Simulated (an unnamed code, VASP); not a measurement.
# BaF2: VASP beside the unnamed code

```
CELL_PARAMETERS angstrom
0.00000 3.08495 3.08495
3.08495 0.00000 3.08495
3.08495 3.08495 0.00000
ATOMIC_POSITIONS crystal
Ba 0.00000 0.00000 0.00000
F 0.25000 0.25000 0.25000
F 0.75000 0.75000 0.75000
```

Alike in both runs: task single point; functional revPBE; dispersion D3(BJ); k mesh 6 × 6 × 6; occupations gaussian, width 0.05 eV; no spin polarisation.

|  | VASP | unnamed code |
| --- | --- | --- |
| version | VASP 6.6.1 | unnamed code |
| potentials or method | VASP PAW PBE potentials, release 64 (Ba_sv, F_h) | scalar-relativistic, plane waves, PAW |
| plane-wave cutoff (eV) | 1350 | 420 |
| valence electrons in the cell | 24 | 24 |

|  | VASP | unnamed code | unnamed code less VASP |
| --- | --- | --- | --- |
| gap on the k mesh at the Fermi level (eV) | 7.15 | 7.21 | +0.064 |
| least direct gap on the mesh (eV) | 7.22 | 7.29 | +0.076 |
| pressure (GPa) | 3.3 | 2.3 | -1.03 |

VASP's potentials were made for PBE, not for revPBE.

Neither program's run includes spin-orbit coupling.

How long it took:

- unnamed code: 0.51 s of wall time on 4 threads of an Arm Neoverse V1, started by `dft run input.yaml --threads 4 --pin off --max-ram 8192MiB --backend cpu --events-out ev --progress --plain --runs-dir out`.

Each time is that of a single run on a shared host, so it is rough. A time includes anything else that the run computed. The unnamed code was a development build.
